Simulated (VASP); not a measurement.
Here is a VASP 6.6.1 calculation.

The input INCAR:

```
PREC = Accurate ; ENCUT = 520
EDIFF = 1E-6 ; ISMEAR = -1
SIGMA = 0.1 ; LREAL = False
LASPH = True ; NELM = 60
ALGO = Fast ; ISIF = 2
LWAVE = False ; LCHARG = True
GGA = PS ; LELF = True
LVHAR = True ; NBANDS = 9
```

The input KPOINTS:

```
Automatic mesh
0
Gamma
  24 24 14
```

The input POSCAR:

```
Be
1.0
    1.9668242815      0.0000000000      0.0000000000
   -0.9834121407      1.7033197925      0.0000000000
    0.0000000000      0.0000000000      3.1449118879
Be
2
Direct
    0.3333333333      0.6666666667      0.2500000000
    0.6666666667      0.3333333333      0.7500000000
```

Potentials or basis: VASP PAW PBE potentials, release 64 (Be).

The run is started by

```console
$ cat potpaw_PBE.64/Be/POTCAR > POTCAR
$ mpirun -np 1 vasp_std > vasp.out
```

Problem. Predict the pressure.

Solution. 95.7 GPa.

Problem. Predict the band gap on the k mesh.

Solution. Zero (bands 2 and 3 overlap by 2.58 eV).

Stress tensor (GPa, compression positive):
```
95.68  0.00  0.00
 0.00 95.68  0.00
 0.00  0.00 95.79
```

Caveat: the cell stands under pressure; the PAW data sets were made with another functional, which shifts forces and pressure a little.

The PBEsol single point behind this (2 atoms in its input) took 43 s of wall time on one MPI rank of virtual AMD Turin. The host was shared, so the time is rough.
